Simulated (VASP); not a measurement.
Runs of VASP 6.6.1 on NiO. The structure is that of space group Fm-3m (No. 225), or close to it. The cells are those of the table. 

```tsv
task	cell	cutoff (eV)	gap on the mesh (eV)	pressure (GPa)
single point	a = 2.961 Å, angles 60.0°, 2 atoms	520	none	-3.7
relaxation of shape and atoms at fixed volume	relaxed from a = 2.961 Å, angles 60.0°, 2 atoms	600	none	-4.0
single point	a = 2.901 Å, angles 60.0°, 2 atoms	520	none	9.4
single point	a = 2.941 Å, angles 60.0°, 2 atoms	520	none	(a)
single point	a = 2.980 Å, angles 60.0°, 2 atoms	520	none	-7.2
```

Alike in all rows: level PBE; potentials or basis VASP PAW PBE potentials, release 64 (Ni, O); no spin polarisation; k mesh 14 × 14 × 14; smearing gaussian 0.05 eV.

Question: Estimate the missing entries.

Answer: (a) 0.1.

Caveats: the run has no spin polarisation; semilocal functionals often make such compounds metallic where correlation or magnetic order opens a gap, which also shifts bond lengths; the cell stands under tension (at least some runs); the relaxation stopped at its first step, so nothing moved (at least some runs); the cell stands under pressure (at least some runs).

A gap of «none» marks levels without a gap at the run's occupations.

Wall-clock times with 2 atoms in the input: PBE cell relaxation, 8.5 s; PBE single point (4 runs), 9.4 to 11 s each. They ran on one MPI rank of Intel Xeon 6975P-C (Granite Rapids). Launch command: `mpirun -np 1 vasp_std > vasp.out`. This isn't a like-for-like benchmark. The hosts were shared with other jobs.
